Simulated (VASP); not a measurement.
A run of VASP 6.6.1:

File INCAR:

```
SYSTEM = MgSi23O47
PREC = Accurate
ENCUT = 520
EDIFF = 1E-6
ISMEAR = -1
SIGMA = 0.01
LREAL = Auto
LASPH = .TRUE.
NELM = 120
ALGO = Normal
ISIF = 2
LWAVE = .FALSE.
LCHARG = .TRUE.
GGA = PE
LELF = .TRUE.
LVHAR = .TRUE.
NBANDS = 229
GGA_COMPAT = .FALSE.
```

The input KPOINTS:

```
regular mesh
0
G
  1 1 1
  0 0 0
```

The input POSCAR:

```
MgSi23O47
1.0
   10.0416380600      0.0000000000      0.0000000000
   -5.0208190300      8.6963136500      0.0000000000
    0.0000000000      0.0000000000     11.0185484200
Si O Mg
23 47 1
Direct
    0.0268232115      0.2739881628      0.1798629842
    0.2629484753      0.2523226609      0.0053970812
    0.2530602053     -0.0865129790      0.3229315573
   -0.0018371717      0.2310636530      0.6728765639
    0.2277042649     -0.0045642328      0.8314706848
   -0.0121075921      0.7162799378      0.1676647349
    0.2604366501      0.7582254120     -0.0013712333
    0.2585822637      0.5621595767      0.3314619005
   -0.0114991052      0.7233855922      0.6687445314
    0.2704766175      0.7936090254      0.5186302934
    0.2351342171      0.4841006396      0.8366510405
    0.4969916695      0.2127761342      0.1727849193
    0.7659758531      0.2539317335      0.0075937407
    0.7640994228      0.0168856605      0.3390668950
    0.5028928900      0.2414947396      0.6702456366
    0.7572144757      0.2518704003      0.5142804464
    0.7374589044     -0.0074184307      0.8374691156
    0.5220587111      0.7636107973      0.1591831277
    0.7656920069      0.7585664760     -0.0041068931
    0.7244729594      0.4786239512      0.3383748801
    0.4931553567      0.7339636376      0.6728626782
    0.7491183170      0.7464132805      0.4966287565
    0.7429409283      0.4875082904      0.8406983068
    0.1096956802      0.4377186878      0.2544547515
    0.1502871077      0.2347162352      0.1181809936
    0.2768838327      0.5179215218      0.4639235410
    0.4129936450      0.2587668857      0.0686202911
    0.3779895467      0.0438209815      0.2360611308
    0.0669267375      0.3594152794      0.7863994121
    0.3067010180      0.4097006092      0.9303249039
    0.1304357099      0.2098136145      0.6171331051
    0.1867909681      0.1083616620      0.9106099658
    0.4652686242      0.3268789644      0.5673985140
    0.3596488285      0.0832020358      0.7303177055
    0.0805439072      0.8481400622      0.2736904069
    0.2839608467      0.9553696353      0.4672293304
    0.1194290574      0.6948084261      0.0979187057
    0.2553364546      0.7372166251      0.3636745828
    0.4198050571      0.8073546197      0.0708606951
    0.4081693127      0.6215251907      0.2458299312
    0.0709762212      0.8616895965      0.7669648195
    0.2836118759      0.9099281970      0.9291644970
    0.1167869972      0.6956065804      0.5965725928
    0.2218723128      0.6212025253      0.9029455261
    0.4210266831      0.8149775049      0.5854861053
    0.3589369952      0.5622545594      0.7210846381
    0.5654474621      0.3463986145      0.2757780684
    0.7848097367      0.4056669460      0.4408092441
    0.6338060434      0.1955489496      0.1120875412
    0.6999464501      0.1114168645      0.4150493174
    0.9246873084      0.2865825797      0.0717415734
    0.9253648617      0.1342828751      0.2728106176
    0.5807378214      0.3541904218      0.7899590462
    0.8002405733      0.4167525627      0.9488674553
    0.6268632446      0.1928067532      0.6193074387
    0.7069300683      0.1181267191      0.9064368208
    0.9208347976      0.2953774557      0.5739877667
    0.8554588851      0.0694479321      0.7266313760
    0.6341919422      0.9150379483      0.2380278146
    0.7943748694      0.9061493544      0.4281765456
    0.6177111479      0.7005392452      0.0845134009
    0.6942724178      0.6106086112      0.3955972088
    0.9140919114      0.7863681412      0.0751877623
    0.8588396013      0.5591066739      0.2326794694
    0.5747304689      0.8490225051      0.7865508840
    0.8076227230      0.9220922017      0.9356787852
    0.6090743406      0.7016881228      0.5927779006
    0.7217401844      0.6269108061      0.8943689880
    0.8986135553      0.7677918793      0.5692906870
    0.8747742215      0.5613004770      0.7351746974
    0.3131558253      0.3821285816      0.5618864449
```

Potentials or basis: VASP PAW PBE potentials, release 64 (Si, O, Mg).

Run with:

```console
$ cat potpaw_PBE.64/Si/POTCAR potpaw_PBE.64/O/POTCAR potpaw_PBE.64/Mg/POTCAR > POTCAR
$ mpirun -np 1 vasp_gam > vasp.out
```

Hardware: 1 thread of Intel Xeon 8259CL, on a shared host.

**Question.** How long does it take, and how much memory?

**Answer.** Wall time 17 min on 1 thread of Intel Xeon 8259CL, on a shared host, peak memory 1 GiB. Counts: scf iterations 19, k points 1.
